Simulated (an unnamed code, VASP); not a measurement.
## HfAl3O4 in VASP and in the unnamed code

```
CELL_PARAMETERS angstrom
4.84199 0.00000 0.00000
0.00000 4.84199 0.00000
0.00000 0.00000 4.84199
ATOMIC_POSITIONS crystal
Hf 0.00000 0.00000 0.00000
Al 0.00000 0.00000 0.50000
Al 0.00000 0.50000 0.00000
Al 0.50000 0.00000 0.00000
O 0.74351 0.74351 0.25649
O 0.74351 0.25649 0.74351
O 0.25649 0.74351 0.74351
O 0.25649 0.25649 0.25649
```

Change from the starting cell: species swapped into the NbCu3Te4 type (P-43m, No. 215).

Alike in both runs: task relaxation of cell and atoms; functional PBE; k mesh 4 × 4 × 4; occupations gaussian, width 0.1 eV; no spin polarisation.

```csv
,VASP,unnamed code
version,VASP 6.6.1,unnamed code
potentials or method,"VASP PAW PBE potentials, release 64 (Hf_pv, Al, O), cutoff 600 eV","scalar-relativistic, plane waves, PAW"
valence electrons in the cell,43,59
```

The unnamed code gave:

| Quantity | Value |
| --- | --- |
| gap on the k mesh at the Fermi level, each at its own relaxed structure (eV) | none |
| relaxed volume (Å³/atom) | 26.76 |
| relaxed cell length with the largest relative difference (Å) | 5.982 |

Problem. Which values does VASP return?

Solution. gap on the k mesh at the Fermi level, each at its own relaxed structure (eV): none; relaxed volume (Å³/atom): 25.33; relaxed cell length with the largest relative difference (Å): 5.874.

A gap of «none» marks a metal or a gap that the smearing closes. One of these differences is far larger than is usual between the two programs; its cause wasn't traced. VASP's potentials hold 43 valence electrons a cell and the unnamed code's 59, so a difference there can come from the potentials and not from the codes.

Neither program's run includes spin-orbit coupling. Noted on VASP's run: the volume moved by over 15 %.

Time and hardware:

- unnamed code: 90 s of wall time on 1 thread of an Arm Neoverse V2, started by `dft run input.yaml --threads 1 --pin off --max-ram 2048MiB --backend cpu --events-out ev --progress --plain --runs-dir out`.

Each time is that of a single run on a host shared with other jobs, which can slow it. The unnamed code's time covers its whole relaxation, of 15 steps. The unnamed code was a development build.
